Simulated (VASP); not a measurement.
Runs of VASP 6.6.1 on Au. The structure is that of space group Fm-3m (No. 225), or close to it. The cells are those of the table. 

```tsv
task	cell	k mesh	smearing	gap on the mesh (eV)	pressure (GPa)
single point	a = 2.863 Å, angles 60.0°, 1 atom	18 × 18 × 18	gaussian 0.1 eV	none	0.5
single point	a = 2.878 Å, angles 60.0°, 1 atom	8 × 8 × 8	gaussian 0.1 eV	none	-1.6
relaxation of cell and atoms	relaxed from a = 2.878 Å, angles 60.0°, 1 atom	18 × 18 × 18	gaussian 0.1 eV	none	0.0
single point	a = 2.946 Å, angles 60.0°, 1 atom	18 × 18 × 18	gaussian 0.1 eV	none	(a)
single point	a = 2.862 Å, angles 60.0°, 1 atom	18 × 18 × 18	fermi-dirac 0.15 eV	none	0.5
```

Alike in all rows: level LDA; potentials or basis VASP PAW LDA potentials, release 64 (Au); no spin polarisation; cutoff (eV) 500.

**Question.** Estimate the missing entries.

**Answer.** (a) -12.7.

Caveats: spin-orbit coupling is left out, which moves the levels of the heavy elements; the cell stands under tension (at least some runs).

A k mesh can miss the band edges, and the runs leave out spin-orbit coupling on Au.

A gap of «none» marks levels without a gap at the run's occupations.

Wall time of the runs: LDA single point (4 runs), 5.1 to 44 s each; LDA cell relaxation, 60 s. They ran on one MPI rank of various AMD EPYC and Intel Xeon processors. Launch command: `mpirun -np 1 vasp_std > vasp.out`. Each time covers all that its run computed. The hosts were shared with other jobs, which can slow a run.
